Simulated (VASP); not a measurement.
# ThBr3 (Fm-3m) in VASP: a series of runs

ThBr3 is run at these levels: PBEsol; tasks: single point.

All numbers are computed with VASP 6.6.1; they aren't measurements. Logs are shortened: lines on timing, memory, paths and dates and some standing lists are left out, and cuts for length are marked.

## Step 1: The cell of the first run

The structure is cubic, space group Fm-3m (No. 225). Conventional cell: a = 7.351 Å, b = 7.351 Å, c = 7.351 Å, α = 90.00°, β = 90.00°, γ = 90.00°. Th (site symmetry m-3m) has 14 Br at 3.18 to 3.68 Å within 4.2 Å. Within 4.2 Å of Br (site symmetry m-3m) lie 8 Br at 3.18 Å and 6 Th at 3.68 Å. Br (site symmetry -43m) has 4 Th at 3.18 Å and 10 Br at 3.18 to 3.68 Å within 4.2 Å.

## Step 2: Single point, PBEsol

INCAR reads:

```
ALGO = Normal
EDIFF = 1E-6
ENCUT = 520
GGA = PS
ISIF = 2
ISMEAR = 0
LASPH = True
LCHARG = True
LELF = True
LREAL = False
LVHAR = True
LWAVE = False
NBANDS = 24
NELM = 60
PREC = Accurate
SIGMA = 0.05
```

KPOINTS reads:

```
k-points
0
Gamma
  4 4 4
```

POSCAR reads:

```
ThBr3
1.0
    0.0000000000      3.6757275559      3.6757275559
    3.6757275559      0.0000000000      3.6757275559
    3.6757275559      3.6757275559      0.0000000000
Th Br
1 3
Direct
    0.0000000000      0.0000000000      0.0000000000
    0.5000000000      0.5000000000      0.5000000000
    0.2500000000      0.2500000000      0.2500000000
    0.7500000000      0.7500000000      0.7500000000
```

Potentials or basis: VASP PAW PBE potentials, release 64 (Th, Br).

Command:

```console
cat potpaw_PBE.64/Th/POTCAR potpaw_PBE.64/Br/POTCAR > POTCAR
mpirun -np 1 vasp_std > vasp.out
```

OUTCAR:

```text
EDIFF = 1E-6
   ENCUT = 520
   GGA = PS
   ISIF = 2
   ISMEAR = 0
   LASPH = True
   LREAL = False
   NELM = 60
   PREC = Accurate

 ion  position               nearest neighbor table
   1  0.000  0.000  0.000-   4 3.18   4 3.18   4 3.18   3 3.18   4 3.18   3 3.18   3 3.18   3 3.18

   2  0.500  0.500  0.500-
   3  0.250  0.250  0.250-   1 3.18   1 3.18   1 3.18   1 3.18
   4  0.750  0.750  0.750-   1 3.18   1 3.18   1 3.18   1 3.18

  LATTYP: Found a face centered cubic cell.
 ALAT       =     7.3514551118

  Lattice vectors:

 A1 = (   0.0000000000,   3.6757275559,   3.6757275559)
 A2 = (   3.6757275559,   0.0000000000,   3.6757275559)
 A3 = (   3.6757275559,   3.6757275559,   0.0000000000)

Analysis of symmetry for initial positions (statically):
=====================================================================
 Subroutine PRICEL returns:
 Original cell was already a primitive cell.

 Routine SETGRP: Setting up the symmetry group for a
 face centered cubic supercell.

 Subroutine GETGRP returns: Found 48 space group operations
 (whereof 48 operations were pure point group operations)
 out of a pool of 48 trial point group operations.

The static configuration has the point symmetry O_h .

Analysis of symmetry for dynamics (positions and initial velocities):
=====================================================================
 Subroutine PRICEL returns:
 Original cell was already a primitive cell.

 Routine SETGRP: Setting up the symmetry group for a
 face centered cubic supercell.

 Subroutine GETGRP returns: Found 48 space group operations
 (whereof 48 operations were pure point group operations)
 out of a pool of 48 trial point group operations.

The dynamic configuration has the point symmetry O_h .

 Subroutine INISYM returns: Found 48 space group operations
 (whereof 48 operations are pure point group operations),
 and found     1 'primitive' translations

----------------------------------------------------------------------------------------

                                     Primitive cell

  volume of cell :      99.3253

  direct lattice vectors                    reciprocal lattice vectors
     0.000000000  3.675727556  3.675727556    -0.136027492  0.136027492  0.136027492
     3.675727556  0.000000000  3.675727556     0.136027492 -0.136027492  0.136027492
     3.675727556  3.675727556  0.000000000     0.136027492  0.136027492 -0.136027492

  length of vectors
     5.198263761  5.198263761  5.198263761     0.235606527  0.235606527  0.235606527

  position of ions in fractional coordinates (direct lattice)
     0.000000000  0.000000000  0.000000000
     0.500000000  0.500000000  0.500000000
     0.250000000  0.250000000  0.250000000
     0.750000000  0.750000000  0.750000000

  ion indices of the primitive-cell ions
   primitive index   ion index
                 1           1
                 2           2
                 3           3
                 4           4

----------------------------------------------------------------------------------------

 KPOINTS: k-points

Automatic generation of k-mesh.
 Grid dimensions read from file:
 generate k-points for:    4    4    4

 Generating k-lattice:

  Cartesian coordinates                     Fractional coordinates (reciprocal lattice)
    -0.034006873  0.034006873  0.034006873     0.250000000  0.000000000  0.000000000
     0.034006873 -0.034006873  0.034006873     0.000000000  0.250000000  0.000000000
     0.034006873  0.034006873 -0.034006873     0.000000000  0.000000000  0.250000000

  Length of vectors
     0.058901632  0.058901632  0.058901632

  Shift w.r.t. Gamma in fractional coordinates (k-lattice)
     0.000000000  0.000000000  0.000000000

 Subroutine IBZKPT returns following result:
 ===========================================

 Found      8 irreducible k-points:

 Following reciprocal coordinates:
            Coordinates               Weight
  0.000000  0.000000  0.000000      1.000000
  0.250000  0.000000  0.000000      8.000000
  0.500000  0.000000  0.000000      4.000000
  0.250000  0.250000  0.000000      6.000000
  0.500000  0.250000  0.000000     24.000000
 -0.250000  0.250000  0.000000     12.000000
  0.500000  0.500000  0.000000      3.000000
 -0.250000  0.500000  0.250000      6.000000
   k-points           NKPTS =      8   k-points in BZ     NKDIM =      8   number of bands    NBANDS=     24
   number of dos      NEDOS =    301   number of ions     NIONS =      4
   total plane-waves  NPLWV =  64000
   dimension x,y,z NGX =    40 NGY =   40 NGZ =   40
   dimension x,y,z NGXF=    80 NGYF=   80 NGZF=   80
   ions per type =               1   3
   NGX,Y,Z   is equivalent  to a cutoff of  12.79, 12.79, 12.79 a.u.
   NGXF,Y,Z  is equivalent  to a cutoff of  25.58, 25.58, 25.58 a.u.
 SYSTEM =  unknown system
   PREC   = accura    normal or accurate (medium, high low for compatibility)
   ISTART =      0    job   : 0-new  1-cont  2-samecut
   ICHARG =      2    charge: 1-file 2-atom 10-const
   ISPIN  =      1    spin polarized calculation?
   LNONCOLLINEAR =      F non collinear calculations
   LSORBIT =      F    spin-orbit coupling
   LASPH  =      T    aspherical Exc in radial PAW
   ENCUT  =  520.0 eV  38.22 Ry    6.18 a.u.   9.67  9.67  9.67*2*pi/ulx,y,z
   NELM   =     60;   NELMIN=  2; NELMDL= -5     # of ELM steps
   EDIFF  = 0.1E-05   stopping-criterion for ELM
   LREAL  =      F    real-space projection
   EDIFFG = 0.1E-04   stopping-criterion for IOM
   NSW    =      0    number of steps for IOM
   IBRION =     -1    ionic relax: 0-MD 1-quasi-New 2-CG
   NFREE  =      0    steps in history (QN), initial steepest desc. (CG)
   ISIF   =      2    stress and relaxation
   ISYM   =      2    0-nonsym 1-usesym 2-fastsym
   POTIM  = 0.5000    time-step for ionic-motion
   TEBEG  =    0.0;   TEEND  =   0.0 temperature during run
   PSTRESS=    0.0 pullay stress
   NELECT =      33.0000    total number of electrons
   NUPDOWN=      -1.0000    fix difference up-down
   EMIN   =  10.00;   EMAX   =-10.00  energy-range for DOS
[... 5 lines left out ...]
     AMIX     =   0.40;   BMIX     =  1.00
     AMIX_MAG =   1.60;   BMIX_MAG =  1.00
  volume/ion in A,a.u.               =      24.83       167.57
  Fermi-wavevector in a.u.,A,eV,Ry     =   1.133860  2.142685 17.492179  1.285639
  Thomas-Fermi vector in A             =   2.270563
   LORBIT       =      0    0 simple, 1 ext, 2 COOP (PROOUT), +10 PAW based schemes
   GGA     = PS    functional components
   LHFCALC =     F    Hartree Fock is set to
   AEXX    =    0.0000 exact exchange contribution
   IVDW    =     0    specifies the selected vdW correction
   LEPSILON=     F    determine dielectric tensor
   LRPA    =     F    only Hartree local field effects (RPA)
 non-spin polarized calculation
 Gauss-broadening in eV      SIGMA  =   0.05
  energy-cutoff  :      520.00
  volume of cell :       99.33
 maximum number of plane-waves:      2698
 NGX is ok and might be reduce to    40
   NGX = 19   NGY = 19   NGZ = 19

 number of electron      32.9999994 magnetization

 Free energy of the ion-electron system (eV)
  ---------------------------------------------------
  ext. energy  EPLUGINS =         0.00000000
  ---------------------------------------------------
  free energy    TOTEN  =       -18.29132605 eV

  energy without entropy =      -18.28711950  energy(sigma->0) =      -18.28922278

 E-fermi :   7.3207     XC(G=0): -10.4402

 val. band max:        7.2361205896   @ k =   0.5000   0.5000   0.0000
 cond. band min:       7.3694856357   @ k =   0.5000   0.2500   0.0000
 fundamental gap:      0.1333650460
 Fermi energy:         7.3207097243

 k-point     1 :       0.0000    0.0000    0.0000
  band No.  band energies     occupation
      1     -34.3543      2.00000
      2     -12.2196      2.00000
      3     -12.2196      2.00000
      4     -12.2196      2.00000
      5     -10.9769      2.00000
      6      -9.6700      2.00000
[... 16 lines left out ...]
     23       8.1382      0.00000
     24       8.1382      0.00000

 k-point     2 :       0.2500    0.0000    0.0000
  band No.  band energies     occupation
      1     -34.3534      2.00000
      2     -12.4873      2.00000
      3     -12.2292      2.00000
      4     -12.2292      2.00000
      5     -10.4744      2.00000
      6      -9.7646      2.00000
[... 16 lines left out ...]
     23       7.9888      0.00000
     24       8.2424      0.00000

 k-point     3 :       0.5000    0.0000    0.0000
  band No.  band energies     occupation
      1     -34.3525      2.00000
      2     -12.6579      2.00000
      3     -12.2386      2.00000
      4     -12.2386      2.00000
      5     -10.1537      2.00000
      6      -9.7171      2.00000
[... 16 lines left out ...]
     23       8.0313      0.00000
     24       8.3486      0.00000

 k-point     4 :       0.2500    0.2500    0.0000
  band No.  band energies     occupation
      1     -34.3531      2.00000
      2     -12.5236      2.00000
      3     -12.2452      2.00000
      4     -12.2452      2.00000
      5     -10.2972      2.00000
      6      -9.8322      2.00000
[... 16 lines left out ...]
     23       8.0591      0.00000
     24       8.0592      0.00000

 k-point     5 :       0.5000    0.2500    0.0000
  band No.  band energies     occupation
      1     -34.3522      2.00000
      2     -12.5991      2.00000
      3     -12.3542      2.00000
      4     -12.2548      2.00000
      5      -9.9284      2.00000
      6      -9.7724      2.00000
[... 16 lines left out ...]
     23       7.9522      0.00000
     24       8.2546      0.00000

 k-point     6 :      -0.2500    0.2500    0.0000
  band No.  band energies     occupation
      1     -34.3525      2.00000
      2     -12.5469      2.00000
      3     -12.3747      2.00000
      4     -12.2388      2.00000
      5     -10.0295      2.00000
      6      -9.7932      2.00000
[... 16 lines left out ...]
     23       7.9391      0.00000
     24       8.0161      0.00000

 k-point     7 :       0.5000    0.5000    0.0000
  band No.  band energies     occupation
      1     -34.3519      2.00000
      2     -12.6846      2.00000
      3     -12.2708      2.00000
      4     -12.2708      2.00000
      5      -9.9824      2.00000
      6      -9.5767      2.00000
[... 16 lines left out ...]
     23       7.8680      0.00000
     24       8.0469      0.00000

 k-point     8 :      -0.2500    0.5000    0.2500
  band No.  band energies     occupation
      1     -34.3519      2.00000
      2     -12.4951      2.00000
      3     -12.4951      2.00000
      4     -12.2846      2.00000
      5      -9.7613      2.00000
      6      -9.7613      2.00000
[... 16 lines left out ...]
     23       7.9134      0.00000
     24       8.0717      0.00000

------------------------ aborting loop because EDIFF is reached ----------------------------------------

  FORCE on cell =-STRESS in cart. coord.  units (eV):
  Direction    XX          YY          ZZ          XY          YZ          ZX
  --------------------------------------------------------------------------------------
  -------------------------------------------------------------------------------------
  Total       -1.4851795     -1.4851795     -1.4851795      0.0000000      0.0000000      0.0000000
  in kB      -23.9568435    -23.9568435    -23.9568435      0.0000000      0.0000000      0.0000000
  external PRESSURE =     -23.9568435 kB  Pullay stress =       0.0000000 kB

 VOLUME and BASIS-vectors are now :
 -----------------------------------------------------------------------------
  energy-cutoff  :      520.00
  volume of cell :       99.33
      direct lattice vectors                 reciprocal lattice vectors
     0.000000000  3.675727556  3.675727556    -0.136027492  0.136027492  0.136027492
     3.675727556  0.000000000  3.675727556     0.136027492 -0.136027492  0.136027492
     3.675727556  3.675727556  0.000000000     0.136027492  0.136027492 -0.136027492

 POSITION                                       TOTAL-FORCE (eV/Angst)
 -----------------------------------------------------------------------------------
      0.00000      0.00000      0.00000         0.000000      0.000000      0.000000
      3.67573      3.67573      3.67573         0.000000      0.000000      0.000000
      1.83786      1.83786      1.83786        -0.000000     -0.000000     -0.000000
      5.51359      5.51359      5.51359         0.000000     -0.000000      0.000000
 -----------------------------------------------------------------------------------
    total drift:                               -0.000000      0.000000      0.000000

  FREE ENERGIE OF THE ION-ELECTRON SYSTEM (eV)
  ---------------------------------------------------
  free  energy   TOTEN  =       -18.2913260526 eV

  energy  without entropy=      -18.2871195041  energy(sigma->0) =      -18.28922278
```

Run time: 22 s. Hardware: 1 thread of Intel Xeon 6975P-C (Granite Rapids), shared host; peak memory 0.24 GiB.

What came out:

| Item | Value |
| --- | --- |
| Free energy | -18.2913 eV |
| Pressure | -2.4 GPa |
| Band gap on the k mesh | zero (an odd number of electrons rules out a gap without spin polarisation) |

Levels at points of the mesh, in eV from the Fermi level:
```csv
k point,band 14,band 15,band 16,band 17,band 18,band 19
"(0.00, 0.00, 0.00)",-3.24,-3.24,-3.24,-1.05,-1.05,0.44
"(0.50, 0.00, 0.00)",-3.70,-3.70,-3.06,0.22,0.22,0.25
"(0.50, 0.50, 0.00)",-4.41,-2.95,-2.95,-0.28,-0.08,0.18
```

Caveat: the k points lie up to 0.37 Å⁻¹ apart, too coarse for converged energies and pressures of a metal; the PAW data sets were made with another functional, which shifts forces and pressure a little; spin-orbit coupling is left out, which moves the levels of the heavy elements; an odd number of electrons without spin polarisation forces a metal; a magnetic or distorted state may lie lower.

## Step 3: Single point, PBEsol

This run uses another cell than the first one, of 23.91 Å³/atom.

INCAR reads:

```
PREC = Accurate
ENCUT = 520
EDIFF = 1E-7
ISMEAR = 0
SIGMA = 0.05
LREAL = F
LASPH = T
NELM = 60
ALGO = Normal
ISIF = 2
LWAVE = F
LCHARG = T
GGA = PS
LELF = T
LVHAR = T
NBANDS = 24
```

KPOINTS reads:

```
Automatic mesh
0
Gamma
  8 8 8
```

POSCAR reads:

```
ThBr3
1.0
    0.0000000000      3.6296063376      3.6296063376
    3.6296063376      0.0000000000      3.6296063376
    3.6296063376      3.6296063376      0.0000000000
Th Br
1 3
Direct
    0.0000000000      0.0000000000      0.0000000000
    0.5000000000      0.5000000000      0.5000000000
    0.2500000000      0.2500000000      0.2500000000
    0.7500000000      0.7500000000      0.7500000000
```

Potentials or basis: VASP PAW PBE potentials, release 64 (Th, Br).

Command:

```console
cat potpaw_PBE.64/Th/POTCAR potpaw_PBE.64/Br/POTCAR > POTCAR
mpirun -np 1 vasp_std > vasp.out
```

It took 73 s on 1 thread of Intel Xeon 6975P-C (Granite Rapids), shared host; peak memory 0.28 GiB.

The run converged. Its results:

```yaml
Free_energy: -18.3207 eV
Pressure: -0.1 GPa
Band_gap_on_the_k_mesh: zero (an odd number of electrons rules out a gap without spin polarisation)
```

Levels at points of the mesh, in eV from the Fermi level:
```tsv
k point	band 13	band 14	band 15	band 16	band 17	band 18	band 19	band 20	band 21	band 22
(0.00, 0.00, 0.00)	-6.08	-3.20	-3.20	-3.20	-1.11	-1.11	0.58	0.58	0.58	0.75
(0.50, 0.00, 0.00)	-5.32	-3.75	-3.75	-3.04	0.33	0.33	0.37	0.59	0.73	0.73
(0.50, 0.50, 0.00)	-4.53	-4.47	-2.94	-2.94	-0.23	-0.03	0.21	0.43	0.59	0.59
```

Caveat: the PAW data sets were made with another functional, which shifts forces and pressure a little; spin-orbit coupling is left out, which moves the levels of the heavy elements; an odd number of electrons without spin polarisation forces a metal; a magnetic or distorted state may lie lower.

## Step 4: Single point, PBEsol

This run uses another cell than the first one, of 23.87 Å³/atom.

INCAR reads:

```
ALGO = Normal
EDIFF = 1E-6
ENCUT = 520
GGA = PS
ISIF = 2
ISMEAR = 0
LASPH = True
LCHARG = False
LREAL = False
LWAVE = False
NBANDS = 24
NELM = 100
PREC = Accurate
SIGMA = 0.05
```

KPOINTS reads:

```
k-points
0
Gamma
  8 8 8
```

POSCAR reads:

```
ThBr3
1.0
    0.0000000000      3.6277833749      3.6277833749
    3.6277833749      0.0000000000      3.6277833749
    3.6277833749      3.6277833749      0.0000000000
Th Br
1 3
Direct
    0.0000000000      0.0000000000      0.0000000000
    0.5000000000      0.5000000000      0.5000000000
    0.2500000000      0.2500000000      0.2500000000
    0.7500000000      0.7500000000      0.7500000000
```

Command:

```console
cat potpaw_PBE.64/Th/POTCAR potpaw_PBE.64/Br/POTCAR > POTCAR
mpirun -np 1 vasp_std > vasp.out
```

It took 41 s on 1 thread of Intel Xeon 6975P-C (Granite Rapids), shared host; peak memory 0.28 GiB.

Results (log left out):

```yaml
Free_energy: -18.3207 eV
Pressure: -0.1 GPa
Band_gap_on_the_k_mesh: zero (an odd number of electrons rules out a gap without spin polarisation)
```

Levels at points of the mesh, in eV from the Fermi level:
```tsv
k point	band 13	band 14	band 15	band 16	band 17	band 18	band 19	band 20	band 21	band 22
(0.00, 0.00, 0.00)	-6.09	-3.20	-3.20	-3.20	-1.11	-1.11	0.58	0.58	0.58	0.75
(0.50, 0.00, 0.00)	-5.33	-3.75	-3.75	-3.04	0.33	0.33	0.37	0.60	0.74	0.74
(0.50, 0.50, 0.00)	-4.53	-4.47	-2.94	-2.94	-0.23	-0.03	0.21	0.44	0.59	0.59
```

Caveat: the PAW data sets were made with another functional, which shifts forces and pressure a little; spin-orbit coupling is left out, which moves the levels of the heavy elements; an odd number of electrons without spin polarisation forces a metal; a magnetic or distorted state may lie lower.

## Step 5: Summary

| cell | k mesh | gap on the mesh (eV) | pressure (GPa) |
| --- | --- | --- | --- |
| a = 5.198 Å, angles 60.0°, 4 atoms | 4 × 4 × 4 | none | -2.4 |
| a = 5.133 Å, angles 60.0°, 4 atoms | 8 × 8 × 8 | none | -0.1 |
| a = 5.130 Å, angles 60.0°, 4 atoms | 8 × 8 × 8 | none | -0.1 |

Alike in all rows: task single point; level PBEsol; potentials or basis VASP PAW PBE potentials, release 64 (Th, Br); no spin polarisation; cutoff (eV) 520; smearing gaussian 0.05 eV.

Caveats: some runs use coarse meshes; the PAW data sets were made with another functional, which shifts forces and pressure a little; spin-orbit coupling is left out, which moves the levels of the heavy elements; an odd number of electrons without spin polarisation forces a metal; a magnetic or distorted state may lie lower.

Total energies depend on the potentials used, so only differences within one code and one set of settings carry meaning.

The gap in the log of VASP goes by the Fermi energy; the results here count the filled bands.